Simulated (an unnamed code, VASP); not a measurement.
**One calculation of Bi, two programs**

Contents of INCAR:

```
SYSTEM = Bi
PREC = Accurate
ENCUT = 520
EDIFF = 1E-8
ISMEAR = -1
SIGMA = 0.03
LREAL = .FALSE.
LASPH = .TRUE.
NELM = 60
ALGO = Normal
ISIF = 2
LWAVE = .FALSE.
LCHARG = .FALSE.
GGA = PE
LEFG = .TRUE.
NBANDS = 22
```

Contents of KPOINTS:

```
Automatic mesh
0
G
  11 11 11
  0 0 0
```

The input POSCAR:

```
Bi
1.0
    2.2577441873      1.3035092143      3.9274622876
   -2.2577441873      1.3035092143      3.9274622876
    0.0000000000     -2.6070184286      3.9274622876
Bi
2
Direct
    0.2338900000      0.2338900000      0.2338900000
    0.7661100000      0.7661100000      0.7661100000
```

Input for the unnamed code:

```yaml
crystal:
  lattice:
    - [2.2577441873, 1.3035092143, 3.9274622876]
    - [-2.2577441873, 1.3035092143, 3.9274622876]
    - [0.0, -2.6070184286, 3.9274622876]
  atoms:
    - { symbol: Bi, position: [0.23389, 0.23389, 0.23389] }
    - { symbol: Bi, position: [0.76611, 0.76611, 0.76611] }
kpoints:
  mp_grid: { grid: [11, 11, 11] }
scf:
  occupations: { method: fermi_dirac, width: 0.03 }
hamiltonian:
  xc: pbe
  pseudopotentials: { kind: paw }
output:
  forces: true
  stress: true
  eigenvalues: true
  efg: { contact_densities: true }
```

Change from the starting cell: volume scaled by 0.98, PAW files.

Alike in both runs: task electric field gradients; functional PBE; k mesh 11 × 11 × 11; occupations fermi-dirac, width 0.03 eV; no spin polarisation.

```csv
,VASP,unnamed code
version,VASP 6.6.1,unnamed code
potentials or method,"VASP PAW PBE potentials, release 64 (Bi_d)","PAW with the unnamed code's default frozen-core files, scalar-relativistic"
plane-wave cutoff (eV),520,420
valence electrons in the cell,30,30
```

|  | VASP | unnamed code | unnamed code less VASP |
| --- | --- | --- | --- |
| pressure (GPa) | 2.8 | 2.9 | +0.06 |
| rms of the force components (eV/Å) | 0.171 | 0.166 | -0.0047 |
| size of Vzz on the site where it differs most (V/Å²) | 34.3 | 36.7 | +2.42 |

Atom by atom the forces differ by 0.005 eV/Å (rms over components).

Spin-orbit coupling is off throughout.

How long it took:

|  | unnamed code | VASP |
| --- | --- | --- |
| wall time | 8.3 s | not given |
| run on | 1 thread | 1 core |
| processor | Intel Xeon Platinum 8375C (Ice Lake) | Intel Xeon Platinum 8488C (Sapphire Rapids) |
| launch command | `dft run input.yaml --threads 1 --pin off --max-ram 3072MiB --backend cpu --events-out ev --progress --plain --runs-dir out` | `mpirun -np 1 vasp_std > vasp.out` |

Each run was timed once on a host shared with other jobs, which can slow it. A run may also have computed things that aren't shown. The unnamed code was a development build. These times show the scale of the cost.
